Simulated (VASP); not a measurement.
Set up this calculation in VASP 6.6.1, as the native input.

```
Task                   : relaxation of cell and atoms
Functional             : BLYP
Potentials or basis    : VASP PAW PBE potentials, release 64 (Cr_pv)
Cutoff                 : 600 eV
k mesh                 : 15 × 15 × 15
Occupations            : fermi-dirac, width 0.1 eV
Spin                   : no spin polarisation
Dipole correction      : no
Further INCAR settings : ALGO = Normal; EDIFF = 1e-07; IBRION = 2; EDIFFG = -0.01; NSW = 80; ISIF = 3
```

The structure of Cr lies in POSCAR:

```
Cr
1.0
   -1.4419500000      1.4419500000      1.4419500000
    1.4419500000     -1.4419500000      1.4419500000
    1.4419500000      1.4419500000     -1.4419500000
Cr
1
Direct
    0.0000000000      0.0000000000      0.0000000000
```

These files were run (other wordings do the same):

INCAR

```
SYSTEM = Cr
PREC = Accurate ; ENCUT = 600
EDIFF = 1E-7 ; ISMEAR = -1
SIGMA = 0.1 ; LREAL = .FALSE.
LASPH = .TRUE. ; NELM = 80
ALGO = Normal ; ISIF = 3
LWAVE = .FALSE. ; LCHARG = .FALSE.
GGA = B5 ; ALDAX = 1.0
AGGAX = 1.0 ; AGGAC = 1.0
ALDAC = 0.0 ; IBRION = 2
NSW = 80 ; EDIFFG = -0.01
```

KPOINTS

```
regular mesh
0
G
  15 15 15
  0 0 0
```

Potentials or basis: VASP PAW PBE potentials, release 64 (Cr_pv).

Run with:

```sh
$ cat potpaw_PBE.64/Cr_pv/POTCAR > POTCAR
$ mpirun -np 1 vasp_std > vasp.out
```

It gave:

```yaml
Relaxed_volume: 11.92 Å³/atom
Relaxed_cell: a = 2.493 Å, b = 2.493 Å, c = 2.493 Å, α = 109.47°, β = 109.47°, γ = 109.47°
Space_group_after_relaxing_to_0.05_Å: Im-3m (No. 229)
Energy_gained_by_relaxing: 0.3 meV/atom
Ionic_steps: 3
Pressure_after_relaxing: 0.0 GPa
Band_gap_on_the_k_mesh: zero (band 6 reaches 13.18 eV, above the bottom of band 7 at 10.09 eV)
```

Caveat: the PAW data sets were made with another functional, which shifts forces and pressure a little; the run has no spin polarisation.

Wall time 19 s on 1 thread of Intel(R) Xeon(R) 6975P-C (Granite Rapids) (shared host), peak memory 0.14 GiB.
